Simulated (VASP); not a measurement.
The system is NbVRe.

```xyz
3
Lattice="0.0000 2.2676 6.5764 1.5665 0.0000 6.5764 1.5665 2.2676 0.0000" Properties=species:S:1:pos:R:3 pbc="T T T"
Nb    1.5665    2.2676   13.1390
V     1.5665    2.2676    4.3049
Re    1.5665    2.2676    8.8617
```

```yaml
Program: VASP 6.6.1
Task: relaxation of cell and atoms
Functional: PBEsol
Potentials_or_basis: VASP PAW PBE potentials, release 64 (Nb_sv, V_sv, Re)
Cutoff: 600 eV
k_mesh: 8 × 8 × 8
Occupations: gaussian, width 0.1 eV
Spin: no spin polarisation
```

At the start: pressure -9.8 GPa; volume 15.57 Å³/atom.

Problem. Where does the relaxation end?

Solution. Over 6 steps the energy falls by 20.0 meV/atom and the volume is 14.94 Å³/atom (-4.1 %); space group Fmm2 (No. 42, to 0.05 Å).

The path:
```csv
step,energy change (eV),largest force (eV/Å),pressure (GPa),volume (Å³)
1,0.0000,0.1827,-9.75,46.72
2,0.3400,0.8436,32.42,40.60
3,-0.0592,0.0438,-0.38,44.93
4,-0.0593,0.0512,-0.06,44.87
5,-0.0593,0.0556,0.14,44.84
6,-0.0600,0.0141,0.16,44.82
```

Final structure:
```
CELL_PARAMETERS angstrom
0.00000 2.23111 6.51023
1.54288 0.00000 6.51023
1.54288 2.23111 0.00000
ATOMIC_POSITIONS crystal
Nb 0.99903 0.99903 0.00097
V 0.32729 0.32729 0.67271
Re 0.67368 0.67368 0.32632
```

Caveat: the PAW data sets were made with another functional, which shifts forces and pressure a little; the relaxation stopped at a loose force limit of 0.05 eV/Å, so its end isn't a converged minimum.

The PBEsol cell relaxation behind this (3 atoms in its input) took 13 min of wall time on one MPI rank of AMD EPYC 9R45 (Zen 5). Launch command: `mpirun -np 1 vasp_std > vasp.out`. The host was shared, so the time is rough.
